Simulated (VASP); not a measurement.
# TePb (I4/mmm) in VASP: further runs

Runs on TePb. Level: LDA. Tasks: single point.

Everything below comes from runs of VASP 6.6.1. Logs are shortened: lines on timing, memory, paths and dates and some standing lists are left out, and cuts for length are marked.

### Step 1. The cell of the first run

Symmetry: I4/mmm, No. 139, tetragonal system. Conventional cell: a = 4.490 Å, b = 4.490 Å, c = 6.383 Å, α = 90.00°, β = 90.00°, γ = 90.00°. Within 4.2 Å of Te (site symmetry 4/mmm) lie 6 Pb at 3.17 to 3.19 Å. Within 4.2 Å of Pb (site symmetry 4/mmm) lie 6 Te at 3.17 to 3.19 Å.

### Step 2. Single point, LDA (in-plane strain -0.005, then relaxed in part)

Input file INCAR:

```
ALGO     = Normal         # electronic algorithm
EDIFF    = 1E-6           # SCF threshold, eV
ENCUT    = 500            # plane-wave cutoff, eV
GGA      = CA             # functional
GGA_COMPAT= False        
ISIF     = 2              # what is computed and relaxed
ISMEAR   = 0              # smearing method
LASPH    = True           # aspherical terms in the spheres
LCHARG   = False          # write CHGCAR
LREAL    = False          # projectors in reciprocal space
LWAVE    = False          # write WAVECAR
NBANDS   = 17             # bands
NELM     = 120            # most SCF steps
PREC     = Accurate       # precision mode
SIGMA    = 0.01           # smearing width, eV
```

Input file KPOINTS:

```
k-points
0
Gamma
  6 6 6
```

Input file POSCAR:

```
TePb
1.0
    3.1749576043      3.1749576043      0.0000000000
   -3.1749576043      3.1749576043      0.0000000000
    0.0000000000      3.1749576043      3.1917495961
Te Pb
1 1
Direct
    0.5000000000      0.5000000000      0.0000000000
    0.0000000000      0.0000000000      0.0000000000
```

Potentials or basis: VASP PAW LDA potentials, release 64 (Te, Pb_d).

The run is started by

```console
$ cat potpaw_LDA.64/Te/POTCAR potpaw_LDA.64/Pb_d/POTCAR > POTCAR
$ mpirun -np 1 vasp_std > vasp.out
```

OUTCAR:

```text
EDIFF = 1E-6
   ENCUT = 500
   GGA = CA
   ISIF = 2
   ISMEAR = 0
   LASPH = True
   LREAL = False
   NELM = 120
   PREC = Accurate

 ion  position               nearest neighbor table
   1  0.500  0.500  0.000-   2 3.17   2 3.17   2 3.17   2 3.17   2 3.19   2 3.19
   2  0.000  0.000  0.000-   1 3.17   1 3.17   1 3.17   1 3.17   1 3.19   1 3.19

  LATTYP: Found a body centered tetragonal cell.
 ALAT       =     4.4900681040
 C/A-ratio  =     1.4216931780

  Lattice vectors:

 A1 = (   3.1749576043,   0.0000000000,  -3.1917495961)
 A2 = (  -3.1749576043,   0.0000000000,  -3.1917495961)
 A3 = (   0.0000000000,   3.1749576043,   3.1917495961)

Analysis of symmetry for initial positions (statically):
=====================================================================
 Subroutine PRICEL returns:
 Original cell was already a primitive cell.

 Routine SETGRP: Setting up the symmetry group for a
 body centered tetragonal supercell.

 Subroutine GETGRP returns: Found 16 space group operations
 (whereof 16 operations were pure point group operations)
 out of a pool of 16 trial point group operations.

The static configuration has the point symmetry D_4h.

Analysis of symmetry for dynamics (positions and initial velocities):
=====================================================================
 Subroutine PRICEL returns:
 Original cell was already a primitive cell.

 Routine SETGRP: Setting up the symmetry group for a
 body centered tetragonal supercell.

 Subroutine GETGRP returns: Found 16 space group operations
 (whereof 16 operations were pure point group operations)
 out of a pool of 16 trial point group operations.

The dynamic configuration has the point symmetry D_4h.

 Subroutine INISYM returns: Found 16 space group operations
 (whereof 16 operations are pure point group operations),
 and found     1 'primitive' translations

----------------------------------------------------------------------------------------

                                     Primitive cell

  volume of cell :      64.3479

  direct lattice vectors                    reciprocal lattice vectors
     3.174957604  3.174957604  0.000000000     0.157482418  0.157482418 -0.156653893
    -3.174957604  3.174957604  0.000000000    -0.157482418  0.157482418 -0.156653893
     0.000000000  3.174957604  3.191749596     0.000000000  0.000000000  0.313307786

  length of vectors
     4.490068104  4.490068104  4.501957494     0.272290040  0.272290040  0.313307786

  position of ions in fractional coordinates (direct lattice)
[... 79 lines left out ...]
   EDIFF  = 0.1E-05   stopping-criterion for ELM
   LREAL  =      F    real-space projection
   EDIFFG = 0.1E-04   stopping-criterion for IOM
   NSW    =      0    number of steps for IOM
   IBRION =     -1    ionic relax: 0-MD 1-quasi-New 2-CG
   NFREE  =      0    steps in history (QN), initial steepest desc. (CG)
   ISIF   =      2    stress and relaxation
   ISYM   =      2    0-nonsym 1-usesym 2-fastsym
   POTIM  = 0.5000    time-step for ionic-motion
   TEBEG  =    0.0;   TEEND  =   0.0 temperature during run
   PSTRESS=    0.0 pullay stress
   NELECT =      20.0000    total number of electrons
   NUPDOWN=      -1.0000    fix difference up-down
   EMIN   =  10.00;   EMAX   =-10.00  energy-range for DOS
   EFERMI =   0.00;   METHOD = LEGACY
   ISMEAR =     0;   SIGMA  =   0.01  broadening in eV -4-tet -1-fermi 0-gaus
   EFERMI_NEDOS =   21; number of points for ismear=-14 and -15
   IALGO  =     38    algorithm
   IMIX   =      4    mixing-type and parameters
     AMIX     =   0.40;   BMIX     =  1.00
     AMIX_MAG =   1.60;   BMIX_MAG =  1.00
  volume/ion in A,a.u.               =      32.17       217.12
  Fermi-wavevector in a.u.,A,eV,Ry     =   1.108936  2.095586 16.731625  1.229740
  Thomas-Fermi vector in A             =   2.245470
   LORBIT       =      0    0 simple, 1 ext, 2 COOP (PROOUT), +10 PAW based schemes
   GGA     = CA    functional components
   LHFCALC =     F    Hartree Fock is set to
   AEXX    =    0.0000 exact exchange contribution
   IVDW    =     0    specifies the selected vdW correction
   LEPSILON=     F    determine dielectric tensor
   LRPA    =     F    only Hartree local field effects (RPA)
 non-spin polarized calculation
 Gauss-broadening in eV      SIGMA  =   0.01
  energy-cutoff  :      500.00
  volume of cell :       64.35
 maximum number of plane-waves:      1660
 NGX is ok and might be reduce to    36

 number of electron      19.9999999 magnetization

 Free energy of the ion-electron system (eV)
  ---------------------------------------------------
  ext. energy  EPLUGINS =         0.00000000
  ---------------------------------------------------
  free energy    TOTEN  =        -8.77376883 eV

  energy without entropy =       -8.77376883  energy(sigma->0) =       -8.77376883

 E-fermi :   6.1600     XC(G=0):  -9.7831

 val. band max:        6.0579835863   @ k =   0.5000   0.0000   0.0000
 cond. band min:       6.5890782964   @ k =   0.5000   0.0000   0.0000
 fundamental gap:      0.5310947101
 Fermi energy:         6.1600222852

 k-point     1 :       0.0000    0.0000    0.0000
  band No.  band energies     occupation
      1     -10.7157      2.00000
      2     -10.7142      2.00000
      3     -10.6973      2.00000
      4     -10.6973      2.00000
      5     -10.6965      2.00000
      6      -6.4134      2.00000
[... 457 lines left out ...]
      4     -10.6850      2.00000
      5     -10.6697      2.00000
      6      -4.5084      2.00000
[... 9 lines left out ...]
     16      16.2695      0.00000
     17      16.4737      0.00000

 [... further k-points ...]

------------------------ aborting loop because EDIFF is reached ----------------------------------------

  FORCE on cell =-STRESS in cart. coord.  units (eV):
  Direction    XX          YY          ZZ          XY          YZ          ZX
  --------------------------------------------------------------------------------------
  -------------------------------------------------------------------------------------
  Total        0.3216347      0.3216347      0.0318549      0.0000000      0.0000000      0.0000000
  in kB        8.0082728      8.0082728      0.7931430      0.0000000      0.0000000      0.0000000
  external PRESSURE =       5.6032295 kB  Pullay stress =       0.0000000 kB

 VOLUME and BASIS-vectors are now :
 -----------------------------------------------------------------------------
  energy-cutoff  :      500.00
  volume of cell :       64.35
      direct lattice vectors                 reciprocal lattice vectors
     3.174957604  3.174957604  0.000000000     0.157482418  0.157482418 -0.156653893
    -3.174957604  3.174957604  0.000000000    -0.157482418  0.157482418 -0.156653893
     0.000000000  3.174957604  3.191749596     0.000000000  0.000000000  0.313307786

 POSITION                                       TOTAL-FORCE (eV/Angst)
 -----------------------------------------------------------------------------------
      0.00000      3.17496      0.00000         0.000000      0.000000      0.000000
      0.00000      0.00000      0.00000         0.000000     -0.000000      0.000000
 -----------------------------------------------------------------------------------
    total drift:                                0.000000      0.000000     -0.000000

  FREE ENERGIE OF THE ION-ELECTRON SYSTEM (eV)
  ---------------------------------------------------
  free  energy   TOTEN  =        -8.7737688264 eV

  energy  without entropy=       -8.7737688264  energy(sigma->0) =       -8.77376883
```

Run time: 54 s. Hardware: 1 thread of AMD EPYC 7R43 (Zen 3), shared host; peak memory 0.14 GiB.

Results:

```yaml
Free_energy: -8.7738 eV
Pressure: 0.6 GPa
Band_gap_on_the_k_mesh: 0.53 eV
```

Caveat: the cell differs from its parent crystal (in-plane strain -0.005, then relaxed in part); spin-orbit coupling is left out, which moves the levels of the heavy elements. A k mesh can miss the band edges.

### Step 3. Single point, LDA (in-plane strain -0.005)

Input file INCAR:

```
PREC     = Accurate       # precision mode
ENCUT    = 500            # plane-wave cutoff, eV
EDIFF    = 1E-6           # SCF threshold, eV
ISMEAR   = 0              # smearing method
SIGMA    = 0.01           # smearing width, eV
LREAL    = False          # projectors in reciprocal space
LASPH    = True           # aspherical terms in the spheres
NELM     = 120            # most SCF steps
ALGO     = Normal         # electronic algorithm
ISIF     = 2              # what is computed and relaxed
LWAVE    = False          # write WAVECAR
LCHARG   = True           # write CHGCAR
LELF     = True           # ELF
LVHAR    = True         
NBANDS   = 17             # bands
GGA_COMPAT= False
```

Input file KPOINTS:

```
regular mesh
0
Gamma
  6 6 6
```

POSCAR, as its differences from that of step 2:

```diff
@@ -4,3 +4,3 @@
    -3.1749576043      3.1749576043      0.0000000000
-    0.0000000000      3.1749576043      3.1917495961
+    0.0000000000      3.1749576043      3.2004849016
 Te Pb
```

Potentials or basis: VASP PAW LDA potentials, release 64 (Te, Pb_d).

The run is started by

```console
$ cat potpaw_LDA.64/Te/POTCAR potpaw_LDA.64/Pb_d/POTCAR > POTCAR
$ mpirun -np 1 vasp_std > vasp.out
```

It took 52 s on 1 thread of AMD EPYC 7R43 (Zen 3), shared host; peak memory 0.15 GiB.

The run converged. Its results:

```
Free energy            : -8.7737 eV
Pressure               : 0.4 GPa
Band gap on the k mesh : 0.54 eV
```

Stress tensor (GPa, compression positive):
```
 0.78  0.00  0.00
 0.00  0.78  0.00
 0.00  0.00 -0.29
```

Levels at points of the mesh, in eV from the valence-band top:
| k point | band 7 | band 8 | band 9 | band 10 | band 11 | band 12 | band 13 | band 14 |
| --- | --- | --- | --- | --- | --- | --- | --- | --- |
| (0.00, 0.00, 0.00) | -5.57 | -1.56 | -1.56 | -1.48 | 3.90 | 4.09 | 4.09 | 5.63 |
| (0.50, 0.00, 0.00) | -8.90 | -1.04 | -1.01 | 0.00 | 0.54 | 1.06 | 1.10 | 8.34 |
| (0.50, 0.50, 0.00) | -7.46 | -4.89 | -3.13 | -3.05 | 3.04 | 5.42 | 5.63 | 6.89 |
| (0.00, 0.00, 0.50) | -7.40 | -4.88 | -3.07 | -3.07 | 3.06 | 5.56 | 5.56 | 6.78 |

Caveat: the cell differs from its parent crystal (in-plane strain -0.005); spin-orbit coupling is left out, which moves the levels of the heavy elements.

### Step 4. Single point, LDA (film at in-plane strain -0.005)

Input file INCAR:

```
SYSTEM = TePb
PREC     = Accurate       ! precision mode
ENCUT    = 500            ! plane-wave cutoff, eV
EDIFF    = 1E-6           ! SCF threshold, eV
ISMEAR   = 0              ! smearing method
SIGMA    = 0.01           ! smearing width, eV
LREAL    = .False.        ! projectors in reciprocal space
LASPH    = .True.         ! aspherical terms in the spheres
NELM     = 120            ! most SCF steps
ALGO     = Normal         ! electronic algorithm
ISIF     = 2              ! what is computed and relaxed
LWAVE    = .False.        ! write WAVECAR
LCHARG   = .True.         ! write CHGCAR
GGA      = CA             ! functional
LELF     = .True.         ! ELF
LVHAR    = .True.       
NBANDS   = 17             ! bands
GGA_COMPAT= .False.
```

Input file KPOINTS:

```
regular mesh
0
Gamma
  6 6 6
  0 0 0
```

POSCAR, as its differences from that of step 3:

```diff
@@ -4,3 +4,3 @@
    -3.1749576043      3.1749576043      0.0000000000
-    0.0000000000      3.1749576043      3.2004849016
+    0.0000000000      3.1749576043      3.1917495961
 Te Pb
```

The run is started by

```console
$ cat potpaw_LDA.64/Te/POTCAR potpaw_LDA.64/Pb_d/POTCAR > POTCAR
$ mpirun -np 1 vasp_std > vasp.out
```

Wall time 46 s (1 thread of AMD EPYC 7R43 (Zen 3), shared host); peak memory 0.15 GiB.

Results (log left out):

```
Free energy            : -8.7738 eV
Pressure               : 0.6 GPa
Band gap on the k mesh : 0.53 eV
```

Stress tensor (GPa, compression positive):
```
0.80 0.00 0.00
0.00 0.80 0.00
0.00 0.00 0.08
```

Levels at points of the mesh, in eV from the valence-band top:
| k point | band 6 | band 7 | band 8 | band 9 | band 10 | band 11 | band 12 | band 13 | band 14 | band 15 |
| --- | --- | --- | --- | --- | --- | --- | --- | --- | --- | --- |
| (0.00, 0.00, 0.00) | -12.47 | -5.56 | -1.56 | -1.56 | -1.51 | 3.94 | 4.07 | 4.07 | 5.64 | 5.67 |
| (0.50, 0.00, 0.00) | -10.91 | -8.91 | -1.04 | -1.02 | 0.00 | 0.53 | 1.06 | 1.08 | 8.34 | 9.17 |
| (0.50, 0.50, 0.00) | -10.59 | -7.46 | -4.92 | -3.13 | -3.08 | 3.03 | 5.47 | 5.61 | 6.89 | 10.17 |
| (0.00, 0.00, 0.50) | -10.63 | -7.42 | -4.91 | -3.09 | -3.09 | 3.04 | 5.56 | 5.56 | 6.82 | 10.19 |

Caveat: the cell differs from its parent crystal (film at in-plane strain -0.005); spin-orbit coupling is left out, which moves the levels of the heavy elements. A k mesh can miss the band edges.

[end of part 1 of 2]
